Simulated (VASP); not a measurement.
LaH: single point with PBE

LaH:

```
CELL_PARAMETERS angstrom
6.04505 0.00000 0.00000
-3.02253 5.23517 0.00000
0.00000 0.00000 3.92680
ATOMIC_POSITIONS crystal
La 0.00311 0.66907 0.76858
La 0.33093 0.33405 0.10191
La 0.66595 0.99689 0.43525
H 0.23700 0.90501 0.26888
H 0.09499 0.33199 0.60222
H 0.66801 0.76300 0.93555
```

The cell was generated, and may not be a known phase.

```
Program                : VASP 6.6.1
Task                   : single point
Functional             : PBE
Potentials or basis    : VASP PAW PBE potentials, release 64 (La, H)
Cutoff                 : 500 eV
k mesh                 : 4 × 4 × 4
Occupations            : gaussian, width 0.2 eV
Spin                   : no spin polarisation
Dipole correction      : no
Further INCAR settings : ALGO = Normal; EDIFF = 1e-06; NBANDS = 27
```

```
Pressure               : -0.1 GPa
Largest force          : 0.024 eV/Å
Band gap on the k mesh : zero (bands 18 and 19 overlap by 0.35 eV)
```

Forces on the atoms (eV/Å):
```
La   0.010  0.022  0.001
La  -0.024 -0.002  0.001
La   0.014 -0.020  0.001
H    0.007  0.006 -0.001
H   -0.009  0.004 -0.001
H    0.001 -0.009 -0.001
```

Stress tensor (GPa, compression positive):
```
 0.07  0.00  0.00
 0.00  0.07  0.00
 0.00  0.00 -0.33
```

Levels at points of the mesh, in eV from the Fermi level:
```
           k point  band 14  band 15  band 16  band 17  band 18  band 19  band 20  band 21  band 22  band 23
(0.00, 0.00, 0.00)    -3.87    -3.87    -0.37    -0.28    -0.28     0.26     1.06     1.06     1.40     1.44
(0.50, 0.00, 0.00)    -4.44    -4.14    -0.79    -0.61     0.02     0.14     0.40     0.99     1.12     1.34
(0.00, 0.00, 0.50)    -4.48    -3.77    -1.06    -1.06    -0.06    -0.06    -0.01     1.59     1.67     1.68
(0.50, 0.00, 0.50)    -4.21    -3.57    -1.05    -0.48    -0.27    -0.06     0.28     0.76     1.40     1.52
```

It took 66 s on 1 thread of Intel Xeon 8481C, with other jobs on the host, peak memory 0.26 GiB.

Caveat: the k points lie up to 0.40 Å⁻¹ apart; spin-orbit coupling is left out, which moves the levels of the heavy elements.
